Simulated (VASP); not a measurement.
CaO, 2 atoms in the cell. Symmetry: Fm-3m, No. 225, cubic system. Conventional cell: a = 4.907 Å, b = 4.907 Å, c = 4.907 Å, α = 90.00°, β = 90.00°, γ = 90.00°. Within 3.2 Å of Ca (site symmetry m-3m) lie 6 O at 2.45 Å. Within 3.2 Å of O (site symmetry m-3m) lie 6 Ca at 2.45 Å. 

| Property | Result |
| --- | --- |
| Program | VASP 6.6.1 |
| Task | relaxation of cell and atoms |
| Functional | r2SCAN |
| Potentials or basis | VASP PAW PBE potentials, release 64 (Ca_sv, O) |
| Cutoff | 600 eV |
| k mesh | 8 × 8 × 8 |
| Occupations | gaussian, width 0.02 eV |
| Spin | no spin polarisation |
| Dipole correction | no |
| Further INCAR settings | ALGO = Normal; EDIFF = 1e-07; IBRION = 2; EDIFFG = -0.002; NSW = 100; ISIF = 3 |

Potentials or basis: VASP PAW PBE potentials, release 64 (Ca_sv, O).

The run is started by

```sh
$ cat potpaw_PBE.64/Ca_sv/POTCAR potpaw_PBE.64/O/POTCAR > POTCAR
$ cp INCAR.step1 INCAR
$ mpirun -np 1 vasp_std > vasp.out
$ cp INCAR.step2 INCAR
$ mpirun -np 1 vasp_std > vasp.out
```

Hardware: 1 thread of Intel(R) Xeon(R) 6975P-C (Granite Rapids), on a shared host.

Problem. Estimate the wall time of this run.

Solution. Wall time 82 s on 1 thread of Intel(R) Xeon(R) 6975P-C (Granite Rapids), on a shared host, peak memory 0.18 GiB. Counts: k points 29, ion steps 3.
